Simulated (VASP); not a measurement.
# BaSc2 (Fd-3m) in VASP: single point with PBE

Aim: the single point of BaSc2 with PBE.

All numbers are computed with VASP 6.6.1; they aren't measurements. Logs are shortened: lines on timing, memory, paths and dates and some standing lists are left out, and cuts for length are marked.

## Step 1: The cell of the first run

It takes space group Fd-3m (No. 227, cubic). Conventional cell: a = 9.519 Å, b = 9.519 Å, c = 9.519 Å, α = 90.00°, β = 90.00°, γ = 90.00°. Within 5.2 Å of Ba (site symmetry -43m) lie 12 Sc at 3.95 Å and 4 Ba at 4.12 Å. Within 4.4 Å of Sc (site symmetry -3m) lie 6 Sc at 3.37 Å and 6 Ba at 3.95 Å.

## Step 2: Single point, PBE

The input, INCAR:

```
SYSTEM = BaSc2
PREC     = Accurate       ! precision mode
ENCUT    = 500            ! plane-wave cutoff, eV
EDIFF    = 1E-6           ! SCF threshold, eV
ISMEAR   = 0              ! smearing method
SIGMA    = 0.1            ! smearing width, eV
LREAL    = .False.        ! projectors in reciprocal space
LASPH    = .True.         ! aspherical terms in the spheres
NELM     = 120            ! most SCF steps
ALGO     = Normal         ! electronic algorithm
ISIF     = 2              ! what is computed and relaxed
LWAVE    = .False.        ! write WAVECAR
LCHARG   = .False.        ! write CHGCAR
GGA      = PE             ! functional
NBANDS   = 41             ! bands
GGA_COMPAT= .False.
```

The input, KPOINTS:

```
Automatic mesh
0
Gamma
  4 4 4
  0 0 0
```

The input, POSCAR:

```
BaSc2
1.0
    0.0000000000      4.7595914633      4.7595914633
    4.7595914633      0.0000000000      4.7595914633
    4.7595914633      4.7595914633      0.0000000000
Ba Sc
2 4
Direct
    0.5000000000      0.5000000000      0.5000000000
    0.7500000000      0.7500000000      0.7500000000
    0.1250000000      0.1250000000      0.1250000000
    0.6250000000      0.1250000000      0.1250000000
    0.1250000000      0.1250000000      0.6250000000
    0.1250000000      0.6250000000      0.1250000000
```

Potentials or basis: VASP PAW PBE potentials, release 64 (Ba_sv, Sc_sv).

On the command line:

```bash
> cat potpaw_PBE.64/Ba_sv/POTCAR potpaw_PBE.64/Sc_sv/POTCAR > POTCAR
> mpirun -np 1 vasp_std > vasp.out
```

OUTCAR:

```text
SYSTEM = BaSc2
   PREC = Accurate
   ENCUT = 500
   EDIFF = 1E-6
   ISMEAR = 0
   LREAL = .False.
   LASPH = .True.
   NELM = 120
   ISIF = 2
   GGA = PE

 ion  position               nearest neighbor table
   1  0.500  0.500  0.500-   5 3.95   6 3.95   4 3.95   5 3.95   4 3.95   6 3.95   3 3.95   3 3.95
                             3 3.95   4 3.95   5 3.95   6 3.95   2 4.12   2 4.12   2 4.12   2 4.12
   2  0.750  0.750  0.750-   4 3.95   6 3.95   4 3.95   5 3.95   5 3.95   6 3.95   3 3.95   6 3.95
                             3 3.95   3 3.95   4 3.95   5 3.95   1 4.12   1 4.12   1 4.12   1 4.12
   3  0.125  0.125  0.125-   4 3.37   5 3.37   6 3.37   5 3.37   6 3.37   4 3.37   1 3.95   2 3.95
                             1 3.95   2 3.95   1 3.95   2 3.95
   4  0.625  0.125  0.125-   3 3.37   5 3.37   6 3.37   3 3.37   5 3.37   6 3.37   2 3.95   1 3.95
                             2 3.95   1 3.95   1 3.95   2 3.95
   5  0.125  0.125  0.625-   3 3.37   3 3.37   4 3.37   6 3.37   6 3.37   4 3.37   1 3.95   2 3.95
                             1 3.95   2 3.95   1 3.95   2 3.95
   6  0.125  0.625  0.125-   3 3.37   5 3.37   3 3.37   4 3.37   5 3.37   4 3.37   1 3.95   2 3.95
                             1 3.95   2 3.95   1 3.95   2 3.95

  LATTYP: Found a face centered cubic cell.
 ALAT       =     9.5191829266

  Lattice vectors:

 A1 = (   0.0000000000,   4.7595914633,   4.7595914633)
 A2 = (   4.7595914633,   0.0000000000,   4.7595914633)
 A3 = (   4.7595914633,   4.7595914633,   0.0000000000)

Analysis of symmetry for initial positions (statically):
=====================================================================
 Subroutine PRICEL returns:
 Original cell was already a primitive cell.

 Routine SETGRP: Setting up the symmetry group for a
 face centered cubic supercell.

 Subroutine GETGRP returns: Found 48 space group operations
 (whereof 24 operations were pure point group operations)
 out of a pool of 48 trial point group operations.

The static configuration has the point symmetry T_d .
 The point group associated with its full space group is O_h .

Analysis of symmetry for dynamics (positions and initial velocities):
=====================================================================
 Subroutine PRICEL returns:
 Original cell was already a primitive cell.

 Routine SETGRP: Setting up the symmetry group for a
 face centered cubic supercell.

 Subroutine GETGRP returns: Found 48 space group operations
 (whereof 24 operations were pure point group operations)
 out of a pool of 48 trial point group operations.

The dynamic configuration has the point symmetry T_d .
 The point group associated with its full space group is O_h .

 Subroutine INISYM returns: Found 48 space group operations
 (whereof 24 operations are pure point group operations),
 and found     1 'primitive' translations

----------------------------------------------------------------------------------------

                                     Primitive cell

  volume of cell :     215.6448

  direct lattice vectors                    reciprocal lattice vectors
     0.000000000  4.759591463  4.759591463    -0.105051033  0.105051033  0.105051033
     4.759591463  0.000000000  4.759591463     0.105051033 -0.105051033  0.105051033
     4.759591463  4.759591463  0.000000000     0.105051033  0.105051033 -0.105051033

  length of vectors
     6.731078799  6.731078799  6.731078799     0.181953727  0.181953727  0.181953727

  position of ions in fractional coordinates (direct lattice)
     0.500000000  0.500000000  0.500000000
     0.750000000  0.750000000  0.750000000
     0.125000000  0.125000000  0.125000000
     0.625000000  0.125000000  0.125000000
     0.125000000  0.125000000  0.625000000
     0.125000000  0.625000000  0.125000000

  ion indices of the primitive-cell ions
   primitive index   ion index
                 1           1
                 2           2
                 3           3
                 4           4
                 5           5
                 6           6

----------------------------------------------------------------------------------------

 KPOINTS: Automatic mesh

Automatic generation of k-mesh.
 Grid dimensions read from file:
 generate k-points for:    4    4    4

 Generating k-lattice:

  Cartesian coordinates                     Fractional coordinates (reciprocal lattice)
    -0.026262758  0.026262758  0.026262758     0.250000000  0.000000000  0.000000000
     0.026262758 -0.026262758  0.026262758     0.000000000  0.250000000  0.000000000
     0.026262758  0.026262758 -0.026262758     0.000000000  0.000000000  0.250000000

  Length of vectors
     0.045488432  0.045488432  0.045488432

  Shift w.r.t. Gamma in fractional coordinates (k-lattice)
     0.000000000  0.000000000  0.000000000

 Subroutine IBZKPT returns following result:
 ===========================================

 Found      8 irreducible k-points:

 Following reciprocal coordinates:
            Coordinates               Weight
  0.000000  0.000000  0.000000      1.000000
  0.250000  0.000000  0.000000      8.000000
  0.500000  0.000000  0.000000      4.000000
  0.250000  0.250000  0.000000      6.000000
  0.500000  0.250000  0.000000     24.000000
 -0.250000  0.250000  0.000000     12.000000
  0.500000  0.500000  0.000000      3.000000
 -0.250000  0.500000  0.250000      6.000000
   k-points           NKPTS =      8   k-points in BZ     NKDIM =      8   number of bands    NBANDS=     41
   number of dos      NEDOS =    301   number of ions     NIONS =      6
   total plane-waves  NPLWV = 125000
   dimension x,y,z NGX =    50 NGY =   50 NGZ =   50
   dimension x,y,z NGXF=   100 NGYF=  100 NGZF=  100
   ions per type =               2   4
   NGX,Y,Z   is equivalent  to a cutoff of  12.35, 12.35, 12.35 a.u.
   NGXF,Y,Z  is equivalent  to a cutoff of  24.70, 24.70, 24.70 a.u.
 SYSTEM =  BaSc2
   PREC   = accura    normal or accurate (medium, high low for compatibility)
   ISTART =      0    job   : 0-new  1-cont  2-samecut
   ICHARG =      2    charge: 1-file 2-atom 10-const
   ISPIN  =      1    spin polarized calculation?
   LNONCOLLINEAR =      F non collinear calculations
   LSORBIT =      F    spin-orbit coupling
   LASPH  =      T    aspherical Exc in radial PAW
   ENCUT  =  500.0 eV  36.75 Ry    6.06 a.u.  12.27 12.27 12.27*2*pi/ulx,y,z
   NELM   =    120;   NELMIN=  2; NELMDL= -5     # of ELM steps
   EDIFF  = 0.1E-05   stopping-criterion for ELM
   LREAL  =      F    real-space projection
   EDIFFG = 0.1E-04   stopping-criterion for IOM
   NSW    =      0    number of steps for IOM
   IBRION =     -1    ionic relax: 0-MD 1-quasi-New 2-CG
   NFREE  =      0    steps in history (QN), initial steepest desc. (CG)
   ISIF   =      2    stress and relaxation
   ISYM   =      2    0-nonsym 1-usesym 2-fastsym
   POTIM  = 0.5000    time-step for ionic-motion
   TEBEG  =    0.0;   TEEND  =   0.0 temperature during run
   PSTRESS=    0.0 pullay stress
   NELECT =      64.0000    total number of electrons
   NUPDOWN=      -1.0000    fix difference up-down
   EMIN   =  10.00;   EMAX   =-10.00  energy-range for DOS
   EFERMI =   0.00;   METHOD = LEGACY
   ISMEAR =     0;   SIGMA  =   0.10  broadening in eV -4-tet -1-fermi 0-gaus
   EFERMI_NEDOS =   21; number of points for ismear=-14 and -15
   IALGO  =     38    algorithm
   IMIX   =      4    mixing-type and parameters
     AMIX     =   0.40;   BMIX     =  1.00
     AMIX_MAG =   1.60;   BMIX_MAG =  1.00
  volume/ion in A,a.u.               =      35.94       242.54
  Fermi-wavevector in a.u.,A,eV,Ry     =   1.091998  2.063577 16.224396  1.192459
  Thomas-Fermi vector in A             =   2.228255
   LORBIT       =      0    0 simple, 1 ext, 2 COOP (PROOUT), +10 PAW based schemes
   GGA     = PE    functional components
   LHFCALC =     F    Hartree Fock is set to
   AEXX    =    0.0000 exact exchange contribution
   IVDW    =     0    specifies the selected vdW correction
   LEPSILON=     F    determine dielectric tensor
   LRPA    =     F    only Hartree local field effects (RPA)
 non-spin polarized calculation
 Gauss-broadening in eV      SIGMA  =   0.10
  energy-cutoff  :      500.00
  volume of cell :      215.64
 maximum number of plane-waves:      5577
 NGX is ok and might be reduce to    50

 number of electron      64.0000010 magnetization

 Free energy of the ion-electron system (eV)
  ---------------------------------------------------
  ext. energy  EPLUGINS =         0.00000000
  ---------------------------------------------------
  free energy    TOTEN  =       -26.26382337 eV

  energy without entropy =      -26.13321346  energy(sigma->0) =      -26.19851841

 E-fermi :   2.8142     XC(G=0):  -8.7605

 val. band max:        2.7992790757   @ k =   0.2500   0.2500   0.0000
 cond. band min:       2.8160980468   @ k =   0.5000   0.2500   0.0000
 fundamental gap:      0.0168189711
 Fermi energy:         2.8142497789

 k-point     1 :       0.0000    0.0000    0.0000
  band No.  band energies     occupation
      1     -47.2838      2.00000
      2     -47.2578      2.00000
      3     -47.2578      2.00000
      4     -47.2578      2.00000
      5     -25.9877      2.00000
      6     -25.9877      2.00000
[... 33 lines left out ...]
     40       3.2576      0.00000
     41       4.5599      0.00000

 k-point     2 :       0.2500    0.0000    0.0000
  band No.  band energies     occupation
      1     -47.2811      2.00000
      2     -47.2605      2.00000
      3     -47.2578      2.00000
      4     -47.2578      2.00000
      5     -25.9858      2.00000
      6     -25.9842      2.00000
[... 33 lines left out ...]
     40       3.1732      0.00000
     41       4.5080      0.00000

 k-point     3 :       0.5000    0.0000    0.0000
  band No.  band energies     occupation
      1     -47.2773      2.00000
      2     -47.2643      2.00000
      3     -47.2578      2.00000
      4     -47.2578      2.00000
      5     -25.9848      2.00000
      6     -25.9837      2.00000
[... 171 lines left out ...]
      2     -47.2708      2.00000
      3     -47.2578      2.00000
      4     -47.2578      2.00000
      5     -25.9849      2.00000
      6     -25.9849      2.00000
[... 33 lines left out ...]
     40       3.3426      0.00000
     41       3.6361      0.00000

 k-point     8 :      -0.2500    0.5000    0.2500
  band No.  band energies     occupation
      1     -47.2708      2.00000
      2     -47.2708      2.00000
      3     -47.2578      2.00000
      4     -47.2578      2.00000
      5     -25.9799      2.00000
      6     -25.9799      2.00000
[... 33 lines left out ...]
     40       3.4521      0.00000
     41       3.7202      0.00000

------------------------ aborting loop because EDIFF is reached ----------------------------------------

  FORCE on cell =-STRESS in cart. coord.  units (eV):
  Direction    XX          YY          ZZ          XY          YZ          ZX
  --------------------------------------------------------------------------------------
  -------------------------------------------------------------------------------------
  Total        0.1384824      0.1384824      0.1384824      0.0000000      0.0000000     -0.0000000
  in kB        1.0288836      1.0288836      1.0288836      0.0000000      0.0000000     -0.0000000
  external PRESSURE =       1.0288836 kB  Pullay stress =       0.0000000 kB

 VOLUME and BASIS-vectors are now :
 -----------------------------------------------------------------------------
  energy-cutoff  :      500.00
  volume of cell :      215.64
      direct lattice vectors                 reciprocal lattice vectors
     0.000000000  4.759591463  4.759591463    -0.105051033  0.105051033  0.105051033
     4.759591463  0.000000000  4.759591463     0.105051033 -0.105051033  0.105051033
     4.759591463  4.759591463  0.000000000     0.105051033  0.105051033 -0.105051033

 POSITION                                       TOTAL-FORCE (eV/Angst)
 -----------------------------------------------------------------------------------
      4.75959      4.75959      4.75959         0.000000      0.000000      0.000000
      7.13939      7.13939      7.13939        -0.000000     -0.000000     -0.000000
      1.18990      1.18990      1.18990         0.000000     -0.000000     -0.000000
      1.18990      3.56969      3.56969        -0.000000     -0.000000      0.000000
      3.56969      3.56969      1.18990        -0.000000     -0.000000     -0.000000
      3.56969      1.18990      3.56969        -0.000000     -0.000000      0.000000
 -----------------------------------------------------------------------------------
    total drift:                                0.000000      0.000000      0.000000

  FREE ENERGIE OF THE ION-ELECTRON SYSTEM (eV)
  ---------------------------------------------------
  free  energy   TOTEN  =       -26.2638233684 eV

  energy  without entropy=      -26.1332134554  energy(sigma->0) =      -26.19851841
```

It took 1.7 min on 1 thread of Intel Xeon 8481C, shared host; peak memory 0.36 GiB.

Results:

* Free energy: -26.2638 eV
* Pressure: 0.1 GPa
* Band gap on the k mesh: zero (bands 32 and 33 overlap by 0.13 eV)

Levels at points of the mesh, in eV from the Fermi level:
| k point | band 29 | band 30 | band 31 | band 32 | band 33 | band 34 | band 35 | band 36 |
| --- | --- | --- | --- | --- | --- | --- | --- | --- |
| (0.00, 0.00, 0.00) | -1.10 | -0.06 | -0.06 | -0.02 | -0.02 | -0.02 | 0.25 | 0.25 |
| (0.50, 0.00, 0.00) | -0.92 | -0.27 | -0.19 | 0.06 | 0.06 | 0.10 | 0.10 | 0.35 |
| (0.50, 0.50, 0.00) | -0.69 | -0.69 | -0.13 | -0.13 | -0.07 | -0.07 | 0.15 | 0.15 |

Caveat: spin-orbit coupling is left out, which moves the levels of the heavy elements.
